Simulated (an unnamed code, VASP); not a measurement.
# One calculation of Ge, two programs

```
CELL_PARAMETERS angstrom
0.00000 2.81077 2.81077
2.81077 0.00000 2.81077
2.81077 2.81077 0.00000
ATOMIC_POSITIONS crystal
Ge 0.00000 0.00000 0.00000
Ge 0.25000 0.25000 0.25000
```

Alike in both runs: functional LDA; k mesh 12 × 12 × 12; occupations gaussian, width 0.1 eV; no spin polarisation.

The unnamed code relaxed the structure, and its values are those at the end. VASP's run is a single point on that final structure, the one shown.

```csv
,VASP,unnamed code
version,VASP 6.6.1,unnamed code
potentials or method,"VASP PAW LDA potentials, release 64 (Ge_d)","scalar-relativistic, plane waves, PAW"
plane-wave cutoff (eV),500,420
valence electrons in the cell,28,28
```

|  | VASP | unnamed code | unnamed code less VASP |
| --- | --- | --- | --- |
| gap on the k mesh at the Fermi level (eV) | none | none | - |
| pressure (GPa) | 0.2 | 0.0 | -0.16 |

The unnamed code warns that its potentials were made for another functional, while VASP's fit it. LDA's correlation is that of Perdew and Zunger in VASP and of Perdew and Wang (1992) in the unnamed code. A gap of «none» marks a metal or a gap that the smearing closes.

Run times:

- unnamed code: 5.3 s of wall time on 2 threads of an Intel Xeon 6975P-C (Granite Rapids), started by `dft run input.yaml --threads 2 --pin off --max-ram 5120MiB --backend cpu --events-out ev --progress --plain --runs-dir out`.

Each time is that of a single run on a host shared with other jobs, which can slow it. The unnamed code's time covers its whole relaxation, of 5 steps. The unnamed code was a development build. These times show the scale of the cost.
